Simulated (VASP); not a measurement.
Wanted: the native input for a VASP 6.6.1 run.

| Quantity | Value |
| --- | --- |
| Task | single point |
| Functional | revPBE |
| Potentials or basis | VASP PAW PBE potentials, release 64 (Na_pv, La) |
| Cutoff | 500 eV |
| k mesh | 5 × 5 × 5 |
| Occupations | fermi-dirac, width 0.05 eV |
| Spin | no spin polarisation |
| Dipole correction | no |
| Further INCAR settings | ALGO = Normal; EDIFF = 1e-06; NBANDS = 28 |

The structure of NaLa3 lies in POSCAR:

```
NaLa3
1.0
    5.3383502001      0.0000000000      0.0000000000
    0.0000000000      5.3383502001      0.0000000000
    0.0000000000      0.0000000000      5.3383502001
Na La
1 3
Direct
    0.0000000000      0.0000000000      0.0000000000
    0.5000000000      0.0000000000      0.5000000000
    0.0000000000      0.5000000000      0.5000000000
    0.5000000000      0.5000000000      0.0000000000
```

The input as run:

INCAR

```
PREC = Accurate
ENCUT = 500
EDIFF = 1E-6
ISMEAR = -1
SIGMA = 0.05
LREAL = F
LASPH = T
NELM = 200
ALGO = Normal
ISIF = 2
LWAVE = F
LCHARG = F
GGA = RE
NBANDS = 28
GGA_COMPAT = F
LMAXMIX = 6
```

KPOINTS

```
Automatic mesh
0
Gamma
  5 5 5
```

Potentials or basis: VASP PAW PBE potentials, release 64 (Na_pv, La).

Command:

```console
$ cat potpaw_PBE.64/Na_pv/POTCAR potpaw_PBE.64/La/POTCAR > POTCAR
$ mpirun -np 1 vasp_std > vasp.out
```

Results of the run:

```yaml
Pressure: 0.0 GPa
Band_gap_on_the_k_mesh: zero (bands 20 and 21 overlap by 1.27 eV)
```

Caveat: the PAW data sets were made with another functional, which shifts forces and pressure a little; spin-orbit coupling is left out, which moves the levels of the heavy elements.

Wall time 69 s on 1 thread of Intel(R) Xeon(R) Processor (Emerald Rapids) (shared host), peak memory 0.25 GiB.
